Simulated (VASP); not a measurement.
Wanted: the native input for a VASP 6.6.1 run.

```yaml
Task: single point
Functional: PBE
Potentials_or_basis: VASP PAW PBE potentials, release 64 (Zr_sv, Cl)
Cutoff: 500 eV
k_mesh: 6 × 6 × 1
Occupations: gaussian, width 0.2 eV
Spin: no spin polarisation
Dipole_correction: no
Further_INCAR_settings: ALGO = Normal; EDIFF = 1e-06; NBANDS = 42
```

The structure of Zr5Cl lies in POSCAR:

```
Zr5Cl
1.0
    3.2436888860      0.0000000000      0.0000000000
   -1.6218444430      2.8091169772      0.0000000000
    0.0000000000      0.0000000000     14.6253777403
Zr Cl
5 1
Direct
    0.3333333333      0.6666666667      0.1501290808
    0.6666666667      0.3333333333      0.3233572949
    0.6666666667      0.3333333333      0.8498709192
    0.3333333333      0.6666666667      0.6766427051
    0.0000000000      0.0000000000      0.5000000000
    0.0000000000      0.0000000000      0.0000000000
```

One way to write it, as run:

INCAR

```
SYSTEM = Zr5Cl
PREC = Accurate
ENCUT = 500
EDIFF = 1E-6
ISMEAR = 0
SIGMA = 0.2
LREAL = .False.
LASPH = .True.
NELM = 120
ALGO = Normal
ISIF = 2
LWAVE = .False.
LCHARG = .False.
GGA = PE
NBANDS = 42
GGA_COMPAT = .False.
```

KPOINTS

```
regular mesh
0
Gamma
  6 6 1
  0 0 0
```

Potentials or basis: VASP PAW PBE potentials, release 64 (Zr_sv, Cl).

The run is started by

```sh
$ cat potpaw_PBE.64/Zr_sv/POTCAR potpaw_PBE.64/Cl/POTCAR > POTCAR
$ mpirun -np 1 vasp_std > vasp.out
```

Results of the run:

- Pressure: 0.0 GPa
- Largest force: 0.036 eV/Å
- Band gap on the k mesh: zero (an odd number of electrons rules out a gap without spin polarisation)

Caveat: the k points lie up to 0.43 Å⁻¹ apart, too coarse for converged energies and pressures of a metal.

Run time: 40 s on 1 thread of Intel Xeon 8481C (shared host), peak memory 0.24 GiB.
